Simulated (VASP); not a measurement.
CsSnI3:

```
CELL_PARAMETERS angstrom
6.17908 0.00000 0.00000
0.00000 6.17908 0.00000
0.00000 0.00000 6.25909
ATOMIC_POSITIONS crystal
Cs 0.00000 0.00000 0.00000
Sn 0.50000 0.50000 0.50000
I 0.50000 0.50000 0.00000
I 0.50000 0.00000 0.50000
I 0.00000 0.50000 0.50000
```

This cell differs from its parent crystal: epitaxial xy strain -1.0%.

Base run:

| Quantity | Value |
| --- | --- |
| Program | VASP 6.6.1 |
| Functional | r2SCAN |
| Potentials or basis | VASP PAW PBE potentials, release 64 (Cs_sv, Sn_d, I) |
| Cutoff | 520 eV |
| k mesh | 4 × 4 × 4 |
| Occupations | gaussian, width 0.01 eV |
| Spin | no spin polarisation |

Its results: band gap on the k mesh 0.36 eV; pressure 0.3 GPa.

Problem. The run is repeated on the same cell with these changes: functional from r2SCAN to PBE; occupations from gaussian, width 0.01 eV to fermi-dirac, width 0.02 eV. What comes out?

Solution. Band gap on the k mesh 0.24 eV; pressure 0.8 GPa.

Caveats: semilocal functionals underestimate gaps, and a narrow one can read as zero; spin-orbit coupling is left out, which moves the levels of the heavy elements; the PAW data sets were made with another functional, which shifts forces and pressure a little (at least some runs).

A k mesh can miss the band edges.

Wall times with 5 atoms in the input: PBE single point, 2 min; r2SCAN single point, 6.7 min. They ran on one MPI rank of Intel Xeon Platinum 8259CL (Skylake/Cascade Lake). Launch command: `mpirun -np 1 vasp_std > vasp.out`. This isn't a like-for-like benchmark. The hosts were shared with other jobs.
